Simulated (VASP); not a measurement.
# Cr (Im-3m) in VASP: further runs

Runs on Cr. Level: LDA. Tasks: single point.

All numbers are computed with VASP 6.6.1; they aren't measurements. Logs are shortened: lines on timing, memory, paths and dates and some standing lists are left out, and cuts for length are marked.

## (1) The cell of the first run

It takes space group Im-3m (No. 229, cubic). Conventional cell: a = 2.789 Å, b = 2.789 Å, c = 2.789 Å, α = 90.00°, β = 90.00°, γ = 90.00°. Cr (site symmetry m-3m) has 14 Cr at 2.41 to 2.79 Å within 3.2 Å.

## (2) Single point, LDA, collinear spin, antiferromagnetic start

The input, INCAR:

```
PREC     = Accurate       # precision mode
ENCUT    = 520            # plane-wave cutoff, eV
EDIFF    = 1E-6           # SCF threshold, eV
ISMEAR   = -1             # smearing method
SIGMA    = 0.05           # smearing width, eV
LREAL    = F              # projectors in reciprocal space
LASPH    = T              # aspherical terms in the spheres
NELM     = 150            # most SCF steps
ALGO     = Normal         # electronic algorithm
ISIF     = 2              # what is computed and relaxed
LWAVE    = F              # write WAVECAR
LCHARG   = T              # write CHGCAR
ISPIN    = 2              # spin polarisation
MAGMOM   = 1.5 -1.5       # initial moments
LORBIT   = 11             # projections on sites
LMAXMIX  = 4              # l up to which the mixer works
LELF     = T              # ELF
LVHAR    = T            
NBANDS   = 23             # bands
```

The input, KPOINTS:

```
regular mesh
0
Gamma
  18 18 18
```

The input, POSCAR:

```
Cr
1.0
    2.7885661871      0.0000000000      0.0000000000
    0.0000000000      2.7885661871      0.0000000000
    0.0000000000      0.0000000000      2.7885661871
Cr
2
Direct
    0.0000000000      0.0000000000      0.0000000000
    0.5000000000      0.5000000000      0.5000000000
```

Potentials or basis: VASP PAW LDA potentials, release 64 (Cr_pv).

On the command line:

```sh
$ cat potpaw_LDA.64/Cr_pv/POTCAR > POTCAR
$ mpirun -np 1 vasp_std > vasp.out
```

OUTCAR:

```text
PREC = Accurate
   ENCUT = 520
   EDIFF = 1E-6
   ISMEAR = -1
   LREAL = F
   LASPH = T
   NELM = 150
   ISIF = 2
   ISPIN = 2
   LORBIT = 11

 ion  position               nearest neighbor table
   1  0.000  0.000  0.000-   2 2.41   2 2.41   2 2.41   2 2.41   2 2.41   2 2.41   2 2.41   2 2.41

   2  0.500  0.500  0.500-   1 2.41   1 2.41   1 2.41   1 2.41   1 2.41   1 2.41   1 2.41   1 2.41

  LATTYP: Found a simple cubic cell.
 ALAT       =     2.7885661871

  Lattice vectors:

 A1 = (   2.7885661871,   0.0000000000,   0.0000000000)
 A2 = (   0.0000000000,   2.7885661871,   0.0000000000)
 A3 = (   0.0000000000,   0.0000000000,   2.7885661871)

Analysis of symmetry for initial positions (statically):
=====================================================================
 Subroutine PRICEL returns following result:

  LATTYP: Found a body centered cubic cell.
 ALAT       =     2.7885661871

  Lattice vectors:

 A1 = (   1.3942830935,   1.3942830936,  -1.3942830935)
 A2 = (  -1.3942830935,   1.3942830935,   1.3942830935)
 A3 = (   1.3942830935,  -1.3942830935,   1.3942830936)

   2 primitive cells build up your supercell.

 Routine SETGRP: Setting up the symmetry group for a
 simple cubic supercell.

 Subroutine GETGRP returns: Found 48 space group operations
 (whereof 48 operations were pure point group operations)
 out of a pool of 48 trial point group operations.

The static configuration has the point symmetry O_h .

Analysis of symmetry for dynamics (positions and initial velocities):
=====================================================================
 Subroutine PRICEL returns following result:

  LATTYP: Found a body centered cubic cell.
 ALAT       =     2.7885661871

  Lattice vectors:

 A1 = (   1.3942830935,   1.3942830936,  -1.3942830935)
 A2 = (  -1.3942830935,   1.3942830935,   1.3942830935)
 A3 = (   1.3942830935,  -1.3942830935,   1.3942830936)

   2 primitive cells build up your supercell.

 Routine SETGRP: Setting up the symmetry group for a
 simple cubic supercell.

 Subroutine GETGRP returns: Found 48 space group operations
 (whereof 48 operations were pure point group operations)
 out of a pool of 48 trial point group operations.

The dynamic configuration has the point symmetry O_h .

Analysis of structural, dynamic, and magnetic symmetry:
=====================================================================
 Subroutine PRICEL returns following result:

  LATTYP: Found a body centered cubic cell.
 ALAT       =     2.7885661871

  Lattice vectors:

 A1 = (   1.3942830935,   1.3942830936,  -1.3942830935)
 A2 = (  -1.3942830935,   1.3942830935,   1.3942830935)
 A3 = (   1.3942830935,  -1.3942830935,   1.3942830936)

   2 primitive cells build up your supercell.

 Routine SETGRP: Setting up the symmetry group for a
 simple cubic supercell.

 Subroutine GETGRP returns: Found 48 space group operations
 (whereof 48 operations were pure point group operations)
 out of a pool of 48 trial point group operations.

The overall configuration has the point symmetry O_h .

 Subroutine INISYM returns: Found 48 space group operations
 (whereof 48 operations are pure point group operations),
 and found     2 'primitive' translations

----------------------------------------------------------------------------------------

                                     Primitive cell

  volume of cell :      10.8421

  direct lattice vectors                    reciprocal lattice vectors
     1.394283094  1.394283094 -1.394283094     0.358607231  0.358607231  0.000000000
    -1.394283094  1.394283094  1.394283094    -0.000000000  0.358607231  0.358607231
     1.394283094 -1.394283094  1.394283094     0.358607231  0.000000000  0.358607231

  length of vectors
     2.414969158  2.414969158  2.414969158     0.507147210  0.507147210  0.507147210

  position of ions in fractional coordinates (direct lattice)
     0.000000000  0.000000000  0.000000000

  ion indices of the primitive-cell ions
   primitive index   ion index
                 1           1

----------------------------------------------------------------------------------------

 KPOINTS: regular mesh

Automatic generation of k-mesh.
 Grid dimensions read from file:
 generate k-points for:   18   18   18

 Generating k-lattice:

  Cartesian coordinates                     Fractional coordinates (reciprocal lattice)
     0.019922624  0.000000000  0.000000000     0.055555556  0.000000000  0.000000000
     0.000000000  0.019922624  0.000000000     0.000000000  0.055555556  0.000000000
     0.000000000  0.000000000  0.019922624     0.000000000  0.000000000  0.055555556

  Length of vectors
     0.019922624  0.019922624  0.019922624

  Shift w.r.t. Gamma in fractional coordinates (k-lattice)
     0.000000000  0.000000000  0.000000000

 Subroutine IBZKPT returns following result:
 ===========================================

 Found    220 irreducible k-points:

 Following reciprocal coordinates:
            Coordinates               Weight
  0.000000  0.000000  0.000000      1.000000
  0.055556  0.000000  0.000000      6.000000
  0.111111  0.000000  0.000000      6.000000
  0.166667  0.000000  0.000000      6.000000
  0.222222  0.000000  0.000000      6.000000
  0.277778  0.000000  0.000000      6.000000
[... 16 lines left out ...]
  0.277778  0.111111  0.000000     24.000000
  0.333333  0.111111  0.000000     24.000000
 [... further k-points ...]
   k-points           NKPTS =    220   k-points in BZ     NKDIM =    220   number of bands    NBANDS=     23
   number of dos      NEDOS =    301   number of ions     NIONS =      2
   total plane-waves  NPLWV =  13824
   dimension x,y,z NGX =    24 NGY =   24 NGZ =   24
   dimension x,y,z NGXF=    48 NGYF=   48 NGZF=   48
   ions per type =               2
   NGX,Y,Z   is equivalent  to a cutoff of  14.31, 14.31, 14.31 a.u.
   NGXF,Y,Z  is equivalent  to a cutoff of  28.62, 28.62, 28.62 a.u.
 SYSTEM =  unknown system
   PREC   = accura    normal or accurate (medium, high low for compatibility)
   ISTART =      0    job   : 0-new  1-cont  2-samecut
   ICHARG =      2    charge: 1-file 2-atom 10-const
   ISPIN  =      2    spin polarized calculation?
   LNONCOLLINEAR =      F non collinear calculations
   LSORBIT =      F    spin-orbit coupling
   LASPH  =      T    aspherical Exc in radial PAW
   ENCUT  =  520.0 eV  38.22 Ry    6.18 a.u.   5.18  5.18  5.18*2*pi/ulx,y,z
   NELM   =    150;   NELMIN=  2; NELMDL= -5     # of ELM steps
   EDIFF  = 0.1E-05   stopping-criterion for ELM
   LREAL  =      F    real-space projection
   EDIFFG = 0.1E-04   stopping-criterion for IOM
   NSW    =      0    number of steps for IOM
   IBRION =     -1    ionic relax: 0-MD 1-quasi-New 2-CG
   NFREE  =      0    steps in history (QN), initial steepest desc. (CG)
   ISIF   =      2    stress and relaxation
   ISYM   =      2    0-nonsym 1-usesym 2-fastsym
   POTIM  = 0.5000    time-step for ionic-motion
   TEBEG  =    0.0;   TEEND  =   0.0 temperature during run
   PSTRESS=    0.0 pullay stress
   NELECT =      24.0000    total number of electrons
   NUPDOWN=      -1.0000    fix difference up-down
   EMIN   =  10.00;   EMAX   =-10.00  energy-range for DOS
   EFERMI =   0.00;   METHOD = LEGACY
   ISMEAR =    -1;   SIGMA  =   0.05  broadening in eV -4-tet -1-fermi 0-gaus
   EFERMI_NEDOS =   21; number of points for ismear=-14 and -15
   IALGO  =     38    algorithm
   IMIX   =      4    mixing-type and parameters
     AMIX     =   0.40;   BMIX     =  1.00
     AMIX_MAG =   1.60;   BMIX_MAG =  1.00
  volume/ion in A,a.u.               =      10.84        73.17
  Fermi-wavevector in a.u.,A,eV,Ry     =   1.693418  3.200097 39.016965  2.867666
  Thomas-Fermi vector in A             =   2.774828
   LORBIT       =     11    0 simple, 1 ext, 2 COOP (PROOUT), +10 PAW based schemes
   GGA     = CA    functional components
   LHFCALC =     F    Hartree Fock is set to
   AEXX    =    0.0000 exact exchange contribution
   IVDW    =     0    specifies the selected vdW correction
   LEPSILON=     F    determine dielectric tensor
   LRPA    =     F    only Hartree local field effects (RPA)
 spin polarized calculation
  energy-cutoff  :      520.00
  volume of cell :       21.68
 maximum number of plane-waves:       624
 NGX is ok and might be reduce to    24

 number of electron      24.0000018 magnetization      -0.0000000

 number of electron      24.0000018 magnetization       0.0000000

 Free energy of the ion-electron system (eV)
  ---------------------------------------------------
  ext. energy  EPLUGINS =         0.00000000
  ---------------------------------------------------
  free energy    TOTEN  =       -21.26336299 eV

  energy without entropy =      -21.25215964  energy(sigma->0) =      -21.25776131

 E-fermi :  11.7505     XC(G=0): -14.3768

 val. band max:       11.7489165006   @ k =   0.3333   0.0556   0.0000
 cond. band min:      11.7506706383   @ k =   0.5000   0.1111   0.1111
 fundamental gap:      0.0017541378
 Fermi energy:        11.7505233872

 spin component 1

 k-point     1 :       0.0000    0.0000    0.0000
  band No.  band energies     occupation
      1     -31.2948      1.00000
      2     -31.2948      1.00000
      3     -31.2948      1.00000
      4     -30.5132      1.00000
      5     -30.5132      1.00000
      6     -30.5132      1.00000
[... 613 lines left out ...]
     22      27.7792      0.00000
     23      30.6018      0.00000

 [... further k-points ...]

 spin component 2

 k-point     1 :       0.0000    0.0000    0.0000
  band No.  band energies     occupation
      1     -31.2948      1.00000
      2     -31.2948      1.00000
      3     -31.2948      1.00000
      4     -30.5132      1.00000
      5     -30.5132      1.00000
      6     -30.5132      1.00000
[... 613 lines left out ...]
     22      27.7792      0.00000
     23      30.6016      0.00000

 [... further k-points ...]

------------------------ aborting loop because EDIFF is reached ----------------------------------------

  FORCE on cell =-STRESS in cart. coord.  units (eV):
  Direction    XX          YY          ZZ          XY          YZ          ZX
  --------------------------------------------------------------------------------------
  -------------------------------------------------------------------------------------
  Total       -0.0072316     -0.0072316     -0.0072316      0.0000000      0.0000000     -0.0000000
  in kB       -0.5343209     -0.5343209     -0.5343209      0.0000000      0.0000000     -0.0000000
  external PRESSURE =      -0.5343209 kB  Pullay stress =       0.0000000 kB

 VOLUME and BASIS-vectors are now :
 -----------------------------------------------------------------------------
  energy-cutoff  :      520.00
  volume of cell :       21.68
      direct lattice vectors                 reciprocal lattice vectors
     2.788566187  0.000000000  0.000000000     0.358607231  0.000000000  0.000000000
     0.000000000  2.788566187  0.000000000     0.000000000  0.358607231  0.000000000
     0.000000000  0.000000000  2.788566187     0.000000000  0.000000000  0.358607231

 POSITION                                       TOTAL-FORCE (eV/Angst)
 -----------------------------------------------------------------------------------
      0.00000      0.00000      0.00000        -0.000000     -0.000000     -0.000000
      1.39428      1.39428      1.39428         0.000000      0.000000      0.000000
 -----------------------------------------------------------------------------------
    total drift:                                0.000000      0.000000     -0.000000

  FREE ENERGIE OF THE ION-ELECTRON SYSTEM (eV)
  ---------------------------------------------------
  free  energy   TOTEN  =       -21.2633629869 eV

  energy  without entropy=      -21.2521596430  energy(sigma->0) =      -21.25776131

 total charge

# of ion       s       p       d       tot
------------------------------------------
    1        0.449   6.440   4.316  11.205
    2        0.449   6.440   4.316  11.205
--------------------------------------------------
tot          0.897  12.880   8.633  22.410

 magnetization (x)

# of ion       s       p       d       tot
------------------------------------------
    1        0.000   0.000   0.000   0.000
    2       -0.000  -0.000  -0.000  -0.000
--------------------------------------------------
tot          0.000   0.000   0.000   0.000
```

It took 1.8 min on 1 thread of AMD EPYC 9R45 (Zen 5), shared host; peak memory 0.22 GiB.

What came out:

| Quantity | Value |
| --- | --- |
| Free energy | -21.2634 eV |
| Pressure | -0.1 GPa |
| Band gap on the k mesh | zero (filled and empty bands overlap) |
| Net moment | 0.00 μB per cell |
| Valence electrons inside the program's atomic spheres | Cr 11.21 |

Caveat: the starting moments collapsed, and a magnetic state may lie lower.

## (3) Single point, LDA

This run uses another cell than the first one: it holds 1 atom, not 2.

The input, INCAR:

```
SYSTEM = Cr
PREC = Accurate
ENCUT = 500
EDIFF = 1E-6
ISMEAR = -1
SIGMA = 0.1
LREAL = .False.
LASPH = .True.
NELM = 120
ALGO = Normal
ISIF = 2
LWAVE = .False.
LCHARG = .True.
GGA = CA
LELF = .True.
LVHAR = .True.
NBANDS = 12
GGA_COMPAT = .False.
```

The input, KPOINTS:

```
Automatic mesh
0
Gamma
  3 3 3
  0 0 0
```

The input, POSCAR:

```
Cr
1.0
   -1.3942485114      1.3942485114      1.3942485114
    1.3942485114     -1.3942485114      1.3942485114
    1.3942485114      1.3942485114     -1.3942485114
Cr
1
Direct
    0.0000000000      0.0000000000      0.0000000000
```

Potentials or basis: VASP PAW LDA potentials, release 64 (Cr_pv).

On the command line:

```sh
$ cat potpaw_LDA.64/Cr_pv/POTCAR > POTCAR
$ mpirun -np 1 vasp_std > vasp.out
```

It took 2.6 s on 1 thread of Intel Xeon 8259CL, shared host; peak memory 0.11 GiB.

Results (log left out):

```yaml
Free_energy: -10.2670 eV
Pressure: 14.7 GPa
Band_gap_on_the_k_mesh: zero (band 6 reaches 12.08 eV, above the bottom of band 7 at 10.49 eV)
```

Levels at points of the mesh, in eV from the Fermi level:
| k point | band 3 | band 4 | band 5 | band 6 | band 7 | band 8 | band 9 | band 10 |
| --- | --- | --- | --- | --- | --- | --- | --- | --- |
| (0.00, 0.00, 0.00) | -42.86 | -8.31 | -1.55 | -1.55 | -1.55 | 0.62 | 0.62 | 4.58 |

Caveat: the k points lie up to 1.06 Å⁻¹ apart; the run has no spin polarisation. Spin polarisation is off, so any magnetic state and its effect on volume and gap are missing.

## (4) Single point, LDA

This run uses another cell than the first one: it holds 1 atom, not 2.

The input, INCAR:

```
ALGO = Normal
EDIFF = 1E-6
ENCUT = 500
GGA_COMPAT = F
ISIF = 2
ISMEAR = -1
LASPH = T
LCHARG = T
LELF = T
LREAL = F
LVHAR = T
LWAVE = F
NBANDS = 12
NELM = 120
PREC = Accurate
SIGMA = 0.1
```

The input, KPOINTS:

```
k-points
0
Gamma
  4 4 4
```

POSCAR is that of step 3.

On the command line:

```sh
$ cat potpaw_LDA.64/Cr_pv/POTCAR > POTCAR
$ mpirun -np 1 vasp_std > vasp.out
```

Wall time 3.3 s (1 thread of Intel Xeon 8259CL, shared host); peak memory 0.11 GiB.

The run converged. Its results:

```yaml
Free_energy: -10.6005 eV
Pressure: -1.1 GPa
Band_gap_on_the_k_mesh: zero (band 6 reaches 14.55 eV, above the bottom of band 7 at 10.82 eV)
```

Levels at points of the mesh, in eV from the Fermi level:
| k point | band 3 | band 4 | band 5 | band 6 | band 7 | band 8 | band 9 | band 10 |
| --- | --- | --- | --- | --- | --- | --- | --- | --- |
| (0.00, 0.00, 0.00) | -42.21 | -8.10 | -1.00 | -1.00 | -1.00 | 1.17 | 1.17 | 5.48 |
| (0.50, 0.00, 0.00) | -42.22 | -4.81 | -2.71 | 1.22 | 1.30 | 1.56 | 3.17 | 5.47 |
| (0.50, 0.50, 0.50) | -42.99 | -4.81 | -4.81 | 2.73 | 2.73 | 2.73 | 5.47 | 11.13 |

Caveat: the k points lie up to 0.80 Å⁻¹ apart; the run has no spin polarisation. Spin polarisation is off, so any magnetic state and its effect on volume and gap are missing.

## (5) Single point, LDA

This run uses another cell than the first one: it holds 1 atom, not 2.

The input, INCAR:

```
PREC = Accurate ; ENCUT = 500
EDIFF = 1E-6 ; ISMEAR = -1
SIGMA = 0.1 ; LREAL = False
LASPH = True ; NELM = 120
ALGO = Normal ; ISIF = 2
LWAVE = False ; LCHARG = False
NBANDS = 12 ; GGA_COMPAT = False
```

The input, KPOINTS:

```
regular mesh
0
Gamma
  6 6 6
```

POSCAR is that of step 4.

On the command line:

```sh
$ cat potpaw_LDA.64/Cr_pv/POTCAR > POTCAR
$ mpirun -np 1 vasp_std > vasp.out
```

It took 3.7 s on 1 thread of Intel Xeon 8259CL, shared host; peak memory 0.11 GiB.

The run converged. Its results:

```
Free energy            : -10.6928 eV
Pressure               : -0.9 GPa
Band gap on the k mesh : zero (band 6 reaches 14.42 eV, above the bottom of band 7 at 10.72 eV)
```

Levels at points of the mesh, in eV from the Fermi level:
```tsv
k point	band 3	band 4	band 5	band 6	band 7	band 8	band 9	band 10
(0.00, 0.00, 0.00)	-42.24	-8.00	-1.00	-1.00	-1.00	1.18	1.18	5.39
(0.50, 0.00, 0.00)	-42.25	-4.76	-2.70	1.21	1.39	1.56	3.13	5.38
(0.50, 0.50, 0.50)	-43.02	-4.76	-4.76	2.70	2.70	2.70	5.38	11.21
```

Caveat: the k points lie up to 0.53 Å⁻¹ apart; the run has no spin polarisation. Spin polarisation is off, so any magnetic state and its effect on volume and gap are missing.

## (6) Single point, LDA

This run uses another cell than the first one: it holds 1 atom, not 2.

The input, INCAR:

```
  PREC = Accurate
  ENCUT = 500
  EDIFF = 1E-6
  ISMEAR = -1
  SIGMA = 0.1
  LREAL = False
  LASPH = True
  NELM = 120
  ALGO = Normal
  ISIF = 2
  LWAVE = False
  LCHARG = True
  LELF = True
  LVHAR = True
  NBANDS = 12
  GGA_COMPAT = False
```

The input, KPOINTS:

```
Automatic mesh
0
Gamma
  8 8 8
```

POSCAR is that of step 5.

Potentials or basis: VASP PAW LDA potentials, release 64 (Cr_pv).

On the command line:

```sh
$ cat potpaw_LDA.64/Cr_pv/POTCAR > POTCAR
$ mpirun -np 1 vasp_std > vasp.out
```

Run time: 6.2 s. Hardware: 1 thread of Intel Xeon 8259CL, shared host; peak memory 0.11 GiB.

Results (log left out):

```
Free energy            : -10.6285 eV
Pressure               : 0.8 GPa
Band gap on the k mesh : zero (band 6 reaches 14.41 eV, above the bottom of band 7 at 10.71 eV)
```

Levels at points of the mesh, in eV from the Fermi level:
| k point | band 3 | band 4 | band 5 | band 6 | band 7 | band 8 | band 9 | band 10 |
| --- | --- | --- | --- | --- | --- | --- | --- | --- |
| (0.00, 0.00, 0.00) | -42.12 | -7.86 | -0.88 | -0.88 | -0.88 | 1.30 | 1.30 | 5.50 |
| (0.50, 0.00, 0.00) | -42.13 | -4.63 | -2.57 | 1.33 | 1.52 | 1.68 | 3.26 | 5.50 |
| (0.50, 0.50, 0.50) | -42.90 | -4.63 | -4.63 | 2.82 | 2.82 | 2.82 | 5.50 | 11.35 |

Caveat: the k points lie up to 0.40 Å⁻¹ apart; the run has no spin polarisation. Spin polarisation is off, so any magnetic state and its effect on volume and gap are missing.

## (7) Overview

```csv
k mesh,gap on the mesh (eV),pressure (GPa)
3 × 3 × 3,none,14.7
4 × 4 × 4,none,-1.1
6 × 6 × 6,none,-0.9
8 × 8 × 8,none,0.8
```

Alike in all rows: task single point; level LDA; potentials or basis VASP PAW LDA potentials, release 64 (Cr_pv); no spin polarisation; cell as given; cutoff (eV) 500; smearing fermi-dirac 0.1 eV.

Caveats: all runs use coarse meshes; the run has no spin polarisation.

Total energies depend on the potentials used, so only differences within one code and one set of settings carry meaning.
